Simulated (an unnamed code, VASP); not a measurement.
# Cu: VASP beside the unnamed code

The input INCAR:

```
SYSTEM = Cu
  PREC = Accurate
  ENCUT = 600
  EDIFF = 1E-6
  ISMEAR = 0
  SIGMA = 0.028000000000000004
  LREAL = .False.
  LASPH = .True.
  NELM = 120
  ALGO = Normal
  ISIF = 2
  LWAVE = .False.
  LCHARG = .False.
  GGA = PE
  NBANDS = 12
  GGA_COMPAT = .False.
```

File KPOINTS:

```
regular mesh
0
Gamma
  13 13 13
  0 0 0
```

Contents of POSCAR:

```
Cu
1.0
    0.0000000000      1.8075000000      1.8075000000
    1.8075000000      0.0000000000      1.8075000000
    1.8075000000      1.8075000000      0.0000000000
Cu
1
Direct
    0.0000000000      0.0000000000      0.0000000000
```

The input input.yaml:

```yaml
crystal:
  lattice:
    - [0.0, 1.8075, 1.8075]
    - [1.8075, 0.0, 1.8075]
    - [1.8075, 1.8075, 0.0]
  atoms:
    - { symbol: Cu, position: [0.0, 0.0, 0.0] }
kpoints:
  mp_grid: { grid: [13, 13, 13] }
scf:
  occupations: { method: gaussian, width: 0.028 }
hamiltonian:
  xc: pbe
  pseudopotentials: { kind: all_electron, lapw: { basis_error: 0.001 } }
output:
  forces: true
  stress: true
  eigenvalues: true
```

Alike in both runs: task single point; functional PBE; k mesh 13 × 13 × 13; occupations gaussian, width 0.028 eV; no spin polarisation.

```csv
,VASP,unnamed code
version,VASP 6.6.1,unnamed code
potentials or method,"VASP PAW PBE potentials, release 64 (Cu), cutoff 600 eV","all-electron LAPW, scalar-relativistic"
```

|  | VASP | unnamed code | unnamed code less VASP |
| --- | --- | --- | --- |
| gap on the k mesh at the Fermi level (eV) | none | none | - |
| pressure (GPa) | 2.3 | 1.6 | -0.61 |

A gap of «none» marks a metal or a gap that the smearing closes. The unnamed code ran all-electron here, and VASP with PAW potentials.

Time and hardware:

|  | VASP | unnamed code |
| --- | --- | --- |
| wall time | not given | 5.7 s |
| run on | 1 core | 1 thread |
| processor | Intel Xeon 8259CL | Arm Neoverse V2 |
| launch command | `mpirun -np 1 vasp_std > vasp.out` | `dft run input.yaml --threads 1 --pin off --max-ram 3072MiB --backend cpu --events-out ev --progress --plain --runs-dir out` |

Each time is that of a single run on a shared host, so it is rough. A run may also have computed things that aren't shown. The unnamed code was a development build.
